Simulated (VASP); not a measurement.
# Co (Pm-3m) in VASP: further runs

Runs on Co. Level: PBEsol. Tasks: single point.

All numbers are computed with VASP 6.6.1; they aren't measurements. Logs are shortened: lines on timing, memory, paths and dates and some standing lists are left out, and cuts for length are marked.

## 1. The cell of the first run

It takes space group Pm-3m (No. 221, cubic). Conventional cell: a = 2.248 Å, b = 2.248 Å, c = 2.248 Å, α = 90.00°, β = 90.00°, γ = 90.00°. Within 3.0 Å of Co (site symmetry m-3m) lie 6 Co at 2.25 Å.

This isn't the form of Co at room conditions, which is hcp.

## 2. Single point, PBEsol, collinear spin, antiferromagnetic start

The input, INCAR:

```
SYSTEM = Co
PREC = Accurate ; ENCUT = 690
EDIFF = 1E-6 ; ISMEAR = -1
SIGMA = 0.05 ; LREAL = .FALSE.
LASPH = .TRUE. ; NELM = 200
ALGO = Normal ; ISIF = 2
LWAVE = .FALSE. ; LCHARG = .FALSE.
ISPIN = 2 ; MAGMOM = 1.7 -1.7
LORBIT = 11 ; LMAXMIX = 4
GGA = PS ; NBANDS = 28
GGA_COMPAT = .FALSE.
```

The input, KPOINTS:

```
regular mesh
0
G
  12 12 12
  0 0 0
```

The input, POSCAR:

```
Co
1.0
    0.0000000000      2.2475077936      2.2475077936
    2.2475077936      0.0000000000      2.2475077936
    2.2475077936      2.2475077936      0.0000000000
Co
2
Direct
    0.0000000000      0.0000000000      0.0000000000
    0.5000000000      0.5000000000      0.5000000000
```

Potentials or basis: VASP PAW PBE potentials, release 64 (Co_sv).

Command:

```sh
> cat potpaw_PBE.64/Co_sv/POTCAR > POTCAR
> mpirun -np 1 vasp_std > vasp.out
```

OUTCAR:

```text
SYSTEM = Co
   PREC = Accurate
   ENCUT = 690
   EDIFF = 1E-6
   ISMEAR = -1
   LREAL = .FALSE.
   LASPH = .TRUE.
   NELM = 200
   ISIF = 2
   ISPIN = 2
   LORBIT = 11
   GGA = PS

 ion  position               nearest neighbor table
   1  0.000  0.000  0.000-   2 2.25   2 2.25   2 2.25   2 2.25   2 2.25   2 2.25
   2  0.500  0.500  0.500-   1 2.25   1 2.25   1 2.25   1 2.25   1 2.25   1 2.25

  LATTYP: Found a face centered cubic cell.
 ALAT       =     4.4950155872

  Lattice vectors:

 A1 = (   0.0000000000,   2.2475077936,   2.2475077936)
 A2 = (   2.2475077936,   0.0000000000,   2.2475077936)
 A3 = (   2.2475077936,   2.2475077936,   0.0000000000)

Analysis of symmetry for initial positions (statically):
=====================================================================
 Subroutine PRICEL returns following result:

  LATTYP: Found a simple cubic cell.
 ALAT       =     2.2475077936

  Lattice vectors:

 A1 = (  -2.2475077936,   0.0000000000,   0.0000000000)
 A2 = (   0.0000000000,   0.0000000000,   2.2475077936)
 A3 = (   0.0000000000,   2.2475077936,   0.0000000000)

   2 primitive cells build up your supercell.

 Routine SETGRP: Setting up the symmetry group for a
 face centered cubic supercell.

 Subroutine GETGRP returns: Found 48 space group operations
 (whereof 48 operations were pure point group operations)
 out of a pool of 48 trial point group operations.

The static configuration has the point symmetry O_h .

Analysis of symmetry for dynamics (positions and initial velocities):
=====================================================================
 Subroutine PRICEL returns following result:

  LATTYP: Found a simple cubic cell.
 ALAT       =     2.2475077936

  Lattice vectors:

 A1 = (  -2.2475077936,   0.0000000000,   0.0000000000)
 A2 = (   0.0000000000,   0.0000000000,   2.2475077936)
 A3 = (   0.0000000000,   2.2475077936,   0.0000000000)

   2 primitive cells build up your supercell.

 Routine SETGRP: Setting up the symmetry group for a
 face centered cubic supercell.

 Subroutine GETGRP returns: Found 48 space group operations
 (whereof 48 operations were pure point group operations)
 out of a pool of 48 trial point group operations.

The dynamic configuration has the point symmetry O_h .

Analysis of structural, dynamic, and magnetic symmetry:
=====================================================================
 Subroutine PRICEL returns following result:

  LATTYP: Found a simple cubic cell.
 ALAT       =     2.2475077936

  Lattice vectors:

 A1 = (  -2.2475077936,   0.0000000000,   0.0000000000)
 A2 = (   0.0000000000,   0.0000000000,   2.2475077936)
 A3 = (   0.0000000000,   2.2475077936,   0.0000000000)

   2 primitive cells build up your supercell.

 Routine SETGRP: Setting up the symmetry group for a
 face centered cubic supercell.

 Subroutine GETGRP returns: Found 48 space group operations
 (whereof 48 operations were pure point group operations)
 out of a pool of 48 trial point group operations.

The overall configuration has the point symmetry O_h .

 Subroutine INISYM returns: Found 48 space group operations
 (whereof 48 operations are pure point group operations),
 and found     2 'primitive' translations

----------------------------------------------------------------------------------------

                                     Primitive cell

  volume of cell :      11.3528

  direct lattice vectors                    reciprocal lattice vectors
    -2.247507794  0.000000000  0.000000000    -0.444937278  0.000000000  0.000000000
     0.000000000  0.000000000  2.247507794     0.000000000  0.000000000  0.444937278
     0.000000000  2.247507794  0.000000000     0.000000000  0.444937278  0.000000000

  length of vectors
     2.247507794  2.247507794  2.247507794     0.444937278  0.444937278  0.444937278

  position of ions in fractional coordinates (direct lattice)
     0.000000000  0.000000000  0.000000000

  ion indices of the primitive-cell ions
   primitive index   ion index
                 1           1

----------------------------------------------------------------------------------------

 KPOINTS: regular mesh

Automatic generation of k-mesh.
 Grid dimensions read from file:
 generate k-points for:   12   12   12

 Generating k-lattice:

  Cartesian coordinates                     Fractional coordinates (reciprocal lattice)
    -0.018539053  0.018539053  0.018539053     0.083333333  0.000000000  0.000000000
     0.018539053 -0.018539053  0.018539053     0.000000000  0.083333333  0.000000000
     0.018539053  0.018539053 -0.018539053     0.000000000  0.000000000  0.083333333

  Length of vectors
     0.032110582  0.032110582  0.032110582

  Shift w.r.t. Gamma in fractional coordinates (k-lattice)
     0.000000000  0.000000000  0.000000000

 Subroutine IBZKPT returns following result:
 ===========================================

 Found     72 irreducible k-points:

 Following reciprocal coordinates:
            Coordinates               Weight
  0.000000  0.000000  0.000000      1.000000
  0.083333  0.000000  0.000000      8.000000
  0.166667  0.000000  0.000000      8.000000
  0.250000  0.000000  0.000000      8.000000
  0.333333  0.000000  0.000000      8.000000
  0.416667  0.000000  0.000000      8.000000
[... 16 lines left out ...]
  0.500000  0.166667  0.000000     24.000000
 -0.416667  0.166667  0.000000     24.000000
 [... further k-points ...]
   k-points           NKPTS =     72   k-points in BZ     NKDIM =     72   number of bands    NBANDS=     28
   number of dos      NEDOS =    301   number of ions     NIONS =      2
   total plane-waves  NPLWV =  21952
   dimension x,y,z NGX =    28 NGY =   28 NGZ =   28
   dimension x,y,z NGXF=    56 NGYF=   56 NGZF=   56
   ions per type =               2
   NGX,Y,Z   is equivalent  to a cutoff of  14.65, 14.65, 14.65 a.u.
   NGXF,Y,Z  is equivalent  to a cutoff of  29.29, 29.29, 29.29 a.u.
 SYSTEM =  Co
   PREC   = accura    normal or accurate (medium, high low for compatibility)
   ISTART =      0    job   : 0-new  1-cont  2-samecut
   ICHARG =      2    charge: 1-file 2-atom 10-const
   ISPIN  =      2    spin polarized calculation?
   LNONCOLLINEAR =      F non collinear calculations
   LSORBIT =      F    spin-orbit coupling
   LASPH  =      T    aspherical Exc in radial PAW
   ENCUT  =  690.0 eV  50.71 Ry    7.12 a.u.   6.81  6.81  6.81*2*pi/ulx,y,z
   NELM   =    200;   NELMIN=  2; NELMDL= -5     # of ELM steps
   EDIFF  = 0.1E-05   stopping-criterion for ELM
   LREAL  =      F    real-space projection
   EDIFFG = 0.1E-04   stopping-criterion for IOM
   NSW    =      0    number of steps for IOM
   IBRION =     -1    ionic relax: 0-MD 1-quasi-New 2-CG
   NFREE  =      0    steps in history (QN), initial steepest desc. (CG)
   ISIF   =      2    stress and relaxation
   ISYM   =      2    0-nonsym 1-usesym 2-fastsym
   POTIM  = 0.5000    time-step for ionic-motion
   TEBEG  =    0.0;   TEEND  =   0.0 temperature during run
   PSTRESS=    0.0 pullay stress
   NELECT =      34.0000    total number of electrons
   NUPDOWN=      -1.0000    fix difference up-down
   EMIN   =  10.00;   EMAX   =-10.00  energy-range for DOS
   EFERMI =   0.00;   METHOD = LEGACY
   ISMEAR =    -1;   SIGMA  =   0.05  broadening in eV -4-tet -1-fermi 0-gaus
   EFERMI_NEDOS =   21; number of points for ismear=-14 and -15
   IALGO  =     38    algorithm
   IMIX   =      4    mixing-type and parameters
     AMIX     =   0.40;   BMIX     =  1.00
     AMIX_MAG =   1.60;   BMIX_MAG =  1.00
  volume/ion in A,a.u.               =      11.35        76.61
  Fermi-wavevector in a.u.,A,eV,Ry     =   1.872937  3.539339 47.727803  3.507895
  Thomas-Fermi vector in A             =   2.918203
   LORBIT       =     11    0 simple, 1 ext, 2 COOP (PROOUT), +10 PAW based schemes
   GGA     = PS    functional components
   LHFCALC =     F    Hartree Fock is set to
   AEXX    =    0.0000 exact exchange contribution
   IVDW    =     0    specifies the selected vdW correction
   LEPSILON=     F    determine dielectric tensor
   LRPA    =     F    only Hartree local field effects (RPA)
 spin polarized calculation
  energy-cutoff  :      690.00
  volume of cell :       22.71
 maximum number of plane-waves:       950
   NGX = 13   NGY = 13   NGZ = 13

 number of electron      34.0000022 magnetization      -0.0000000

 number of electron      34.0000022 magnetization       0.0000000

 Free energy of the ion-electron system (eV)
  ---------------------------------------------------
  ext. energy  EPLUGINS =         0.00000000
  ---------------------------------------------------
  free energy    TOTEN  =       -13.50918828 eV

  energy without entropy =      -13.46636348  energy(sigma->0) =      -13.48777588

 E-fermi :  11.1025     XC(G=0): -13.7101

 val. band max:       11.0924914720   @ k =  -0.3333   0.2500   0.0000
 cond. band min:      11.1026525077   @ k =  -0.2500   0.4167   0.1667
 fundamental gap:      0.0101610357
 Fermi energy:        11.1025415337

 spin component 1

 k-point     1 :       0.0000    0.0000    0.0000
  band No.  band energies     occupation
      1     -83.5946      1.00000
      2     -83.3978      1.00000
      3     -47.1145      1.00000
      4     -47.1145      1.00000
      5     -47.1145      1.00000
      6     -46.7403      1.00000
[... 20 lines left out ...]
     27      31.8338      0.00000
[... 691 lines left out ...]
      6     -46.8696      1.00000
[... 20 lines left out ...]
     27      35.3872      0.00000
     28      35.5692      0.00000

 [... further k-points ...]

 spin component 2

 k-point     1 :       0.0000    0.0000    0.0000
  band No.  band energies     occupation
      1     -83.5946      1.00000
      2     -83.3978      1.00000
      3     -47.1145      1.00000
      4     -47.1145      1.00000
      5     -47.1145      1.00000
      6     -46.7403      1.00000
[... 20 lines left out ...]
     27      31.8338      0.00000
[... 691 lines left out ...]
      6     -46.8696      1.00000
[... 20 lines left out ...]
     27      35.3872      0.00000
     28      35.5692      0.00000

 [... further k-points ...]

------------------------ aborting loop because EDIFF is reached ----------------------------------------

  FORCE on cell =-STRESS in cart. coord.  units (eV):
  Direction    XX          YY          ZZ          XY          YZ          ZX
  --------------------------------------------------------------------------------------
  -------------------------------------------------------------------------------------
  Total       -0.1448848     -0.1448848     -0.1448848      0.0000000      0.0000000      0.0000000
  in kB      -10.2235032    -10.2235032    -10.2235032      0.0000000      0.0000000      0.0000000
  external PRESSURE =     -10.2235032 kB  Pullay stress =       0.0000000 kB

 VOLUME and BASIS-vectors are now :
 -----------------------------------------------------------------------------
  energy-cutoff  :      690.00
  volume of cell :       22.71
      direct lattice vectors                 reciprocal lattice vectors
     0.000000000  2.247507794  2.247507794    -0.222468639  0.222468639  0.222468639
     2.247507794  0.000000000  2.247507794     0.222468639 -0.222468639  0.222468639
     2.247507794  2.247507794  0.000000000     0.222468639  0.222468639 -0.222468639

 POSITION                                       TOTAL-FORCE (eV/Angst)
 -----------------------------------------------------------------------------------
      0.00000      0.00000      0.00000        -0.000000     -0.000000     -0.000000
      2.24751      2.24751      2.24751         0.000000      0.000000      0.000000
 -----------------------------------------------------------------------------------
    total drift:                                0.000000      0.000000      0.000000

  FREE ENERGIE OF THE ION-ELECTRON SYSTEM (eV)
  ---------------------------------------------------
  free  energy   TOTEN  =       -13.5091882834 eV

  energy  without entropy=      -13.4663634848  energy(sigma->0) =      -13.48777588

 total charge

# of ion       s       p       d       tot
------------------------------------------
    1        2.270   6.099   6.800  15.169
    2        2.270   6.099   6.800  15.169
--------------------------------------------------
tot          4.540  12.199  13.599  30.338

 magnetization (x)

# of ion       s       p       d       tot
------------------------------------------
    1        0.000   0.000   0.000   0.000
    2       -0.000  -0.000  -0.000  -0.000
--------------------------------------------------
tot          0.000   0.000   0.000   0.000
```

Run time: 3.1 min. Hardware: 1 thread of Intel Xeon Platinum 8375C at 2.90GHz (Ice Lake), shared host; peak memory 0.22 GiB.

Results:

- Free energy: -13.5092 eV
- Pressure: -1.0 GPa
- Band gap on the k mesh: zero (filled and empty bands overlap)
- Net moment: 0.00 μB per cell
- Valence electrons inside the program's atomic spheres: Co 15.17

Caveat: the moments typed at the start vanished in this run; the PAW data sets were made with another functional, which shifts forces and pressure a little.

## 3. Single point, PBEsol, collinear spin, ferromagnetic start (10.90 Å³/atom)

This run uses another cell than the first one, of 10.90 Å³/atom.

The input, INCAR:

```
SYSTEM = Co
ALGO = Normal ; EDIFF = 1E-6
ENCUT = 690 ; GGA = PS
GGA_COMPAT = .False. ; ISIF = 2
ISMEAR = -1 ; ISPIN = 2
LASPH = .True. ; LCHARG = .False.
LMAXMIX = 4 ; LORBIT = 11
LREAL = .False. ; LWAVE = .False.
MAGMOM = -1.614 -1.614 ; NBANDS = 28
NELM = 200 ; PREC = Accurate
SIGMA = 0.05
```

The input, KPOINTS:

```
k-points
0
Gamma
  14 14 14
  0 0 0
```

The input, POSCAR:

```
Co
1.0
    0.0000000000      2.2171323431      2.2171323431
    2.2171323431      0.0000000000      2.2171323431
    2.2171323431      2.2171323431      0.0000000000
Co
2
Direct
    0.0000000000      0.0000000000      0.0000000000
    0.5000000000      0.5000000000      0.5000000000
```

Potentials or basis: VASP PAW PBE potentials, release 64 (Co_sv).

Command:

```sh
> cat potpaw_PBE.64/Co_sv/POTCAR > POTCAR
> mpirun -np 1 vasp_std > vasp.out
```

It took 85 s on 1 thread of Intel Xeon 6975P-C (Granite Rapids), shared host; peak memory 0.26 GiB.

The run converged. Its results:

```
Free energy                                           : -13.7885 eV
Pressure                                              : 18.8 GPa
Net moment                                            : -3.05 μB per cell
Site moments                                          : Co -1.52 μB
Valence electrons inside the program's atomic spheres : Co 15.19
```

Levels at points of the mesh, in eV from the Fermi level:
Spin up:
```
           k point  band 12  band 13  band 14  band 15  band 16  band 17  band 18  band 19
(0.00, 0.00, 0.00)    -3.26    -3.26    -3.26     1.31     1.31     1.31     2.17     2.17
(0.50, 0.00, 0.00)    -1.75    -1.75    -1.75    -0.43    -0.43    -0.43    -0.43     1.16
(0.50, 0.50, 0.00)    -2.60    -1.65    -0.30    -0.30     0.04     0.04     1.45     2.09
```
Spin down:
```
           k point  band 15  band 16  band 17  band 18  band 19  band 20  band 21  band 22
(0.00, 0.00, 0.00)    -0.62    -0.62    -0.62     0.74     0.74    13.25    13.25    13.25
(0.50, 0.00, 0.00)    -2.04    -2.04    -2.04    -2.04    -0.13    -0.13    14.13    14.13
(0.50, 0.50, 0.00)    -1.77    -1.77    -1.77    -0.49     0.66     4.68     5.43     5.43
```

Caveat: the cell stands under pressure; the PAW data sets were made with another functional, which shifts forces and pressure a little.
